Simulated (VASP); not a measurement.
Zn7S8 (a cell with a defect), 15 atoms in the cell. The cell holds a defect, 15 atoms: a = 6.305 Å, b = 7.688 Å, c = 7.688 Å, α = 120.00°, β = 90.00°, γ = 90.00°.  This cell differs from its parent crystal: atoms taken out.

| Item | Value |
| --- | --- |
| Program | VASP 6.6.1 |
| Task | relaxation of the atoms |
| Functional | PBE |
| Potentials or basis | VASP PAW PBE potentials, release 64 (Zn, S) |
| Cutoff | 520 eV |
| k mesh | 2 × 2 × 2 |
| Occupations | gaussian, width 0.01 eV |
| Spin | collinear spin |
| Starting moments | [0.0, 0.0, 0.0, 0.0, 0.0, 0.0, 0.0, 0.5, 0.0, 0.0, 0.0, 0.5, 0.5, 0.0, 0.5] μB |
| Dipole correction | no |
| Further INCAR settings | LREAL = Auto; ALGO = Normal; EDIFF = 1e-07; IBRION = 2; EDIFFG = -0.025; NSW = 65 |

Potentials or basis: VASP PAW PBE potentials, release 64 (Zn, S).

Run with:

```console
$ cat potpaw_PBE.64/Zn/POTCAR potpaw_PBE.64/S/POTCAR > POTCAR
$ mpirun -np 4 vasp_std > vasp.out
```

Hardware: 4 MPI ranks on AMD EPYC 9R45 (Zen 5) (shared host).

Task: How long does it take, and how much memory?

Result: Wall time 6 min on 4 MPI ranks on AMD EPYC 9R45 (Zen 5) (shared host), peak memory 0.4 GiB a rank. Counts: scf iterations 78, k points 4, ion steps 8.
